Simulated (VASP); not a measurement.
# AlP in VASP: relaxation of the atoms with PBE+D3(BJ)

Aim: the relaxation of the atoms of AlP with PBE+D3(BJ).

Everything below comes from runs of VASP 6.6.1. Logs are shortened: lines on timing, memory, paths and dates and some standing lists are left out, and cuts for length are marked.

### 1 The cell of the first run

The cell holds a slab with vacuum, 4 atoms: a = 3.926 Å, b = 3.926 Å, c = 17.518 Å, α = 90.00°, β = 90.00°, γ = 120.00°.

### 2 Relaxation of the atoms, PBE+D3(BJ) (layers slid over each other)

INCAR reads:

```
SYSTEM = AlP
PREC = Accurate
ENCUT = 450
EDIFF = 1E-7
ISMEAR = 0
SIGMA = 0.05
LREAL = .FALSE.
LASPH = .TRUE.
NELM = 120
ALGO = Normal
ISIF = 2
LWAVE = .FALSE.
LCHARG = .FALSE.
LDIPOL = .TRUE.
IDIPOL = 3
DIPOL = 0.5 0.5 0.358
GGA = PE
IVDW = 12
IBRION = 2
NSW = 40
EDIFFG = -0.003
GGA_COMPAT = .FALSE.
NELMIN = 4
NELMDL = -8
```

KPOINTS reads:

```
regular mesh
0
G
  9 9 1
  0 0 0
```

POSCAR reads:

```
AlP
1.0
    3.9263056458      0.0000000000      0.0000000000
   -1.9631528229      3.4002804323      0.0000000000
    0.0000000000      0.0000000000     17.5175017991
Al P
2 2
Selective dynamics
Direct
    0.3333333333      0.6666666667      0.2855224234  F F T
    0.3333333333      1.1666666667      0.4298644362  F F T
    0.6666666667      0.3333333333      0.2568859448  F F F
    0.0000000000      1.5000000000      0.4585256053  F F T
```

Potentials or basis: VASP PAW PBE potentials, release 64 (Al, P).

Started as:

```
> cat potpaw_PBE.64/Al/POTCAR potpaw_PBE.64/P/POTCAR > POTCAR
> mpirun -np 1 vasp_std > vasp.out
```

OUTCAR:

```text
SYSTEM = AlP
   PREC = Accurate
   ENCUT = 450
   EDIFF = 1E-7
   ISMEAR = 0
   LREAL = .FALSE.
   LASPH = .TRUE.
   NELM = 120
   ISIF = 2
   GGA = PE
   IVDW = 12
   IBRION = 2
   NSW = 40
   EDIFFG = -0.003
   NELMIN = 4
   NELMDL = -8
 IVDW          = 12

 ion  position               nearest neighbor table
   1  0.333  0.667  0.286-   3 2.32   3 2.32   3 2.32   2 3.20   2 3.20
   2  0.333  0.167  0.430-   4 2.32   4 2.32   4 2.32   1 3.20   1 3.20
   3  0.667  0.333  0.257-   1 2.32   1 2.32   1 2.32
   4  0.000  0.500  0.459-   2 2.32   2 2.32   2 2.32

  LATTYP: Found a hexagonal cell.
 ALAT       =     3.9263056458
 C/A-ratio  =     4.4615736469

  Lattice vectors:

 A1 = (   3.9263056458,   0.0000000000,   0.0000000000)
 A2 = (  -1.9631528229,   3.4002804323,   0.0000000000)
 A3 = (   0.0000000000,   0.0000000000,  17.5175017991)

Analysis of symmetry for initial positions (statically):
=====================================================================
 Subroutine PRICEL returns:
 Original cell was already a primitive cell.

 Routine SETGRP: Setting up the symmetry group for a
 hexagonal supercell.

 Subroutine GETGRP returns: Found  2 space group operations
 (whereof  2 operations were pure point group operations)
 out of a pool of 24 trial point group operations.

The static configuration has the point symmetry C_1h.

Analysis of symmetry for dynamics (positions and initial velocities):
=====================================================================
 Subroutine PRICEL returns:
 Original cell was already a primitive cell.

 Routine SETGRP: Setting up the symmetry group for a
 hexagonal supercell.

 Subroutine GETGRP returns: Found  2 space group operations
 (whereof  2 operations were pure point group operations)
 out of a pool of 24 trial point group operations.

The dynamic configuration has the point symmetry C_1h.

Analysis of constrained symmetry for selective dynamics:
=====================================================================
 Subroutine PRICEL returns:
 Original cell was already a primitive cell.

 Routine SETGRP: Setting up the symmetry group for a
 hexagonal supercell.

 Subroutine GETGRP returns: Found  2 space group operations
 (whereof  2 operations were pure point group operations)
 out of a pool of 24 trial point group operations.

The constrained configuration has the point symmetry C_1h.

 Subroutine INISYM returns: Found  2 space group operations
 (whereof  2 operations are pure point group operations),
 and found     1 'primitive' translations

----------------------------------------------------------------------------------------

                                     Primitive cell

  volume of cell :     233.8681

  direct lattice vectors                    reciprocal lattice vectors
     3.926305646  0.000000000  0.000000000     0.254692347  0.147046695  0.000000000
    -1.963152823  3.400280432  0.000000000     0.000000000  0.294093390  0.000000000
     0.000000000  0.000000000 17.517501799     0.000000000  0.000000000  0.057085766

  length of vectors
     3.926305646  3.926305646 17.517501799     0.294093390  0.294093390  0.057085766

  position of ions in fractional coordinates (direct lattice)
     0.333333333  0.666666667  0.285522423
     0.333333333  0.166666667  0.429864436
     0.666666667  0.333333333  0.256885945
     0.000000000  0.500000000  0.458525605

  ion indices of the primitive-cell ions
   primitive index   ion index
                 1           1
                 2           2
                 3           3
                 4           4

----------------------------------------------------------------------------------------

 KPOINTS: regular mesh

Automatic generation of k-mesh.
 Grid dimensions read from file:
 generate k-points for:    9    9    1

 Generating k-lattice:

  Cartesian coordinates                     Fractional coordinates (reciprocal lattice)
     0.028299150  0.016338522  0.000000000     0.111111111  0.000000000  0.000000000
     0.000000000  0.032677043  0.000000000     0.000000000  0.111111111  0.000000000
     0.000000000  0.000000000  0.057085766     0.000000000  0.000000000  1.000000000

  Length of vectors
     0.032677043  0.032677043  0.057085766

  Shift w.r.t. Gamma in fractional coordinates (k-lattice)
     0.000000000  0.000000000  0.000000000

 Subroutine IBZKPT returns following result:
 ===========================================

 Found     25 irreducible k-points:

 Following reciprocal coordinates:
            Coordinates               Weight
  0.000000  0.000000  0.000000      1.000000
  0.111111 -0.000000  0.000000      2.000000
  0.000000  0.111111  0.000000      4.000000
  0.222222 -0.000000  0.000000      2.000000
  0.000000  0.222222  0.000000      4.000000
  0.333333 -0.000000  0.000000      2.000000
[... 16 lines left out ...]
 -0.222222 -0.444444  0.000000      4.000000
  0.444444  0.333333  0.000000      4.000000
   k-points           NKPTS =     25   k-points in BZ     NKDIM =     25   number of bands    NBANDS=     12
   number of dos      NEDOS =    301   number of ions     NIONS =      4
   total plane-waves  NPLWV =  98784
   dimension x,y,z NGX =    28 NGY =   28 NGZ =  126
   dimension x,y,z NGXF=    56 NGYF=   56 NGZF=  252
   ions per type =               2   2
   NGX,Y,Z   is equivalent  to a cutoff of  11.86, 11.86, 11.96 a.u.
   NGXF,Y,Z  is equivalent  to a cutoff of  23.71, 23.71, 23.92 a.u.
 SYSTEM =  AlP
   PREC   = accura    normal or accurate (medium, high low for compatibility)
   ISTART =      0    job   : 0-new  1-cont  2-samecut
   ICHARG =      2    charge: 1-file 2-atom 10-const
   ISPIN  =      1    spin polarized calculation?
   LNONCOLLINEAR =      F non collinear calculations
   LSORBIT =      F    spin-orbit coupling
   LASPH  =      T    aspherical Exc in radial PAW
   ENCUT  =  450.0 eV  33.07 Ry    5.75 a.u.   6.79  6.79 30.30*2*pi/ulx,y,z
   NELM   =    120;   NELMIN=  4; NELMDL= -8     # of ELM steps
   EDIFF  = 0.1E-06   stopping-criterion for ELM
   LREAL  =      F    real-space projection
   EDIFFG = -.3E-02   stopping-criterion for IOM
   NSW    =     40    number of steps for IOM
   IBRION =      2    ionic relax: 0-MD 1-quasi-New 2-CG
   NFREE  =      1    steps in history (QN), initial steepest desc. (CG)
   ISIF   =      2    stress and relaxation
   ISYM   =      2    0-nonsym 1-usesym 2-fastsym
   POTIM  = 0.5000    time-step for ionic-motion
   TEBEG  =    0.0;   TEEND  =   0.0 temperature during run
   PSTRESS=    0.0 pullay stress
   NELECT =      16.0000    total number of electrons
   NUPDOWN=      -1.0000    fix difference up-down
   EMIN   =  10.00;   EMAX   =-10.00  energy-range for DOS
   EFERMI =   0.00;   METHOD = LEGACY
   ISMEAR =     0;   SIGMA  =   0.05  broadening in eV -4-tet -1-fermi 0-gaus
   EFERMI_NEDOS =   21; number of points for ismear=-14 and -15
   IALGO  =     38    algorithm
   IMIX   =      4    mixing-type and parameters
     AMIX     =   0.40;   BMIX     =  1.00
     AMIX_MAG =   1.60;   BMIX_MAG =  1.00
  volume/ion in A,a.u.               =      58.47       394.55
  Fermi-wavevector in a.u.,A,eV,Ry     =   0.669563  1.265290  6.099682  0.448314
  Thomas-Fermi vector in A             =   1.744815
   LORBIT       =      0    0 simple, 1 ext, 2 COOP (PROOUT), +10 PAW based schemes
   GGA     = PE    functional components
   LHFCALC =     F    Hartree Fock is set to
   AEXX    =    0.0000 exact exchange contribution
   IVDW    =    12    specifies the selected vdW correction
   LEPSILON=     F    determine dielectric tensor
   LRPA    =     F    only Hartree local field effects (RPA)
 conjugate gradient relaxation of ions
 non-spin polarized calculation
 Gauss-broadening in eV      SIGMA  =   0.05
  energy-cutoff  :      450.00
  volume of cell :      233.87
 maximum number of plane-waves:      5091
   NGX = 13   NGY = 13   NGZ = 61

--------------------------------------- Ionic step        1  -------------------------------------------

 number of electron      16.0000000 magnetization

 Free energy of the ion-electron system (eV)
  ---------------------------------------------------
  ext. energy  EPLUGINS =         0.00000000
  ---------------------------------------------------
  free energy    TOTEN  =       -18.87006008 eV

  energy without entropy =      -18.87006008  energy(sigma->0) =      -18.87006008

------------------------ aborting loop because EDIFF is reached ----------------------------------------

 Edisp (eV)   -0.80902

 E8    (eV) :    -0.3520
[... 111 lines left out ...]
  FREE ENERGIE OF THE ION-ELECTRON SYSTEM (eV)
  ---------------------------------------------------
  free  energy   TOTEN  =       -19.7133926003 eV

  energy  without entropy=      -19.7133926003  energy(sigma->0) =      -19.71339260

 vacuum level on the upper side and lower side of the slab       (xc-potential included)        -0.078         0.046

 dipolmoment           0.000000      0.000000     -0.001148 electrons x Angstroem

[... ionic steps 4 to 9 ...]

--------------------------------------- Ionic step       10  -------------------------------------------

 number of electron      16.0000001 magnetization

------------------------ aborting loop because EDIFF is reached ----------------------------------------
[... 79 lines left out ...]
--------------------------------------- Ionic step       12  -------------------------------------------

 number of electron      16.0000001 magnetization

 dipolmoment           0.000000      0.000000      0.000140 electrons x Angstroem

 Free energy of the ion-electron system (eV)
  ---------------------------------------------------
  ext. energy  EPLUGINS =         0.00000000
  ---------------------------------------------------
  free energy    TOTEN  =       -18.92086638 eV

  energy without entropy =      -18.92086638  energy(sigma->0) =      -18.92086638

 E-fermi :  -1.5981     XC(G=0):  -3.9262

 val. band max:       -1.8557403957   @ k =  -0.2222   0.4444   0.0000
 cond. band min:      -0.9811298111   @ k =   0.4444  -0.0000   0.0000
 fundamental gap:      0.8746105846
 Fermi energy:        -1.5980679796

 k-point     1 :       0.0000    0.0000    0.0000
  band No.  band energies     occupation
      1     -13.4252      2.00000
      2     -12.2832      2.00000
      3      -6.1561      2.00000
      4      -3.1598      2.00000
      5      -3.0235      2.00000
      6      -2.9512      2.00000
      7      -2.8784      2.00000
      8      -2.3507      2.00000
      9       0.1427      0.00000
     10       0.6316      0.00000
     11       1.5527      0.00000
     12       1.9064      0.00000
[... 331 lines left out ...]
 k-point    24 :       0.4444    0.3333    0.0000
  band No.  band energies     occupation
      1     -11.7862      2.00000
      2     -11.1758      2.00000
      3      -7.8001      2.00000
      4      -6.7832      2.00000
      5      -5.6865      2.00000
      6      -4.8303      2.00000
      7      -3.8420      2.00000
      8      -2.2779      2.00000
      9      -0.0929      0.00000
     10       0.6429      0.00000
     11       2.2604      0.00000
     12       3.3004      0.00000

 [... further k-points ...]

------------------------ aborting loop because EDIFF is reached ----------------------------------------

 vacuum level on the upper side and lower side of the slab       (xc-potential included)        -0.099        -0.108

 Edisp (eV)   -0.84334

 E8    (eV) :    -0.3683

  FORCE on cell =-STRESS in cart. coord.  units (eV):
  Direction    XX          YY          ZZ          XY          YZ          ZX
  --------------------------------------------------------------------------------------
  -------------------------------------------------------------------------------------
  Total      -2.01782    -2.09424    -0.00976     0.06618     2.09843     3.63459
  in kB     -13.82361   -14.34716    -0.06688     0.45341    14.37588    24.89976
  external pressure =       -9.41 kB  Pullay stress =        0.00 kB
[... 19 lines left out ...]
  FREE ENERGIE OF THE ION-ELECTRON SYSTEM (eV)
  ---------------------------------------------------
  free  energy   TOTEN  =       -19.7642027266 eV

  energy  without entropy=      -19.7642027266  energy(sigma->0) =      -19.76420273

 reached required accuracy - stopping structural energy minimisation

 vacuum level on the upper side and lower side of the slab         3.588         3.580
```

Run time: 18 min. Hardware: 1 thread of AMD EPYC 7R13, shared host; peak memory 0.34 GiB.

Results:

| Item | Value |
| --- | --- |
| Free energy | -19.7642 eV |
| Energy gained by relaxing | 21.3 meV/atom |
| Ionic steps | 12 |
| Band gap on the k mesh | 0.87 eV (least direct gap 1.49 eV) |
| Dispersion energy per atom | -0.211 eV |

Step by step:
```csv
step,energy change (eV),largest force on free atoms (eV/Å),pressure (GPa)
1,0.0000,0.3179,-0.98
2,-0.0095,0.3009,-1.03
3,-0.0343,0.2364,-1.16
4,-0.0587,0.2866,-1.39
5,-0.0679,0.1641,-1.30
6,-0.0722,0.2009,-1.17
7,-0.0800,0.1283,-1.08
8,-0.0850,0.0264,-0.93
9,-0.0850,0.0274,-0.92
10,-0.0851,0.0116,-0.95
11,-0.0851,0.0075,-0.94
12,-0.0851,0.0022,-0.94
```

Final structure:
```
CELL_PARAMETERS angstrom
3.92631 0.00000 0.00000
-1.96315 3.40028 0.00000
0.00000 0.00000 17.51750
ATOMIC_POSITIONS crystal
Al 0.33333 0.66667 0.29193
Al 0.33333 0.16667 0.41346
P 0.66667 0.33333 0.25689
P 0.00000 0.50000 0.44855
```

Caveat: the cell differs from its parent crystal (layers slid over each other).
